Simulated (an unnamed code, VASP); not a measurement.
C: VASP beside the unnamed code

POSCAR

```
C
1.0
    0.0000000000      1.7801241411      1.7801241411
    1.7206679948      0.0000000000      1.7801241411
    1.7206679948      1.7801241411      0.0000000000
C
2
Direct
    0.0000000000      0.0000000000      0.0000000000
    0.2500000000      0.2500000000      0.2500000000
```

INCAR.step1

```
SYSTEM = C
PREC = Accurate
ENCUT = 1000
EDIFF = 1E-5
ISMEAR = 0
SIGMA = 0.01
LREAL = .False.
LASPH = .True.
NELM = 120
ALGO = Normal
ISIF = 2
LWAVE = .True.
NBANDS = 11
GGA = PE
GGA_COMPAT = .False.
```

Contents of INCAR.step2:

```
SYSTEM = C
PREC = Accurate
ENCUT = 1000
EDIFF = 1E-6
ISMEAR = 0
SIGMA = 0.01
LREAL = .False.
LASPH = .True.
NELM = 120
ALGO = Normal
ISIF = 2
LWAVE = .False.
LCHARG = .True.
GGA = PE
LHFCALC = .True.
HFSCREEN = 0.2079
PRECFOCK = Normal
LELF = .True.
LVHAR = .True.
NBANDS = 11
ISTART = 1
GGA_COMPAT = .False.
```

Contents of KPOINTS:

```
regular mesh
0
Gamma
  8 8 8
  0 0 0
```

Input for the unnamed code:

```yaml
crystal:
  lattice:
    - [0.0, 1.7801241411, 1.7801241411]
    - [1.7206679948, 0.0, 1.7801241411]
    - [1.7206679948, 1.7801241411, 0.0]
  atoms:
    - { symbol: C, position: [0.0, 0.0, 0.0] }
    - { symbol: C, position: [0.25, 0.25, 0.25] }
kpoints:
  mp_grid: { grid: [8, 8, 8] }
  band_path:
    path:
      - [0.0, 0.0, 0.0]
      - [0.5, 0.0, 0.5]
      - [0.625, 0.25, 0.625]
      - [0.375, 0.375, 0.75]
      - [0.5, 0.5, 0.5]
      - [0.5, 0.25, 0.75]
      - [0.35, 0.0, 0.35]
    npoints: 1
hamiltonian:
  xc: hse06
scf:
  occupations: { method: fixed }
  n_extra_bands: 4
output:
  forces: true
  stress: true
  eigenvalues: true
```

Change from the starting cell: uniaxial_x strain -3.3%.

Alike in both runs: task single point; functional HSE06; k mesh 8 × 8 × 8; no spin polarisation.

|  | VASP | unnamed code |
| --- | --- | --- |
| version | VASP 6.6.1 | unnamed code |
| potentials or method | VASP PAW PBE potentials, release 64 (C_h) | plane waves, PAW |
| plane-wave cutoff (eV) | 1000 | 420 |
| occupations | gaussian, width 0.01 eV | fixed |
| valence electrons in the cell | 8 | 8 |

The unnamed code gave:

| Quantity | Value |
| --- | --- |
| gap on the k mesh at the Fermi level (eV) | 4.46 |

Task: Estimate VASP's values.

Result: gap on the k mesh at the Fermi level (eV): 4.45.

The unnamed code's warnings: stress exchange threshold loose, stress scf threshold loose.
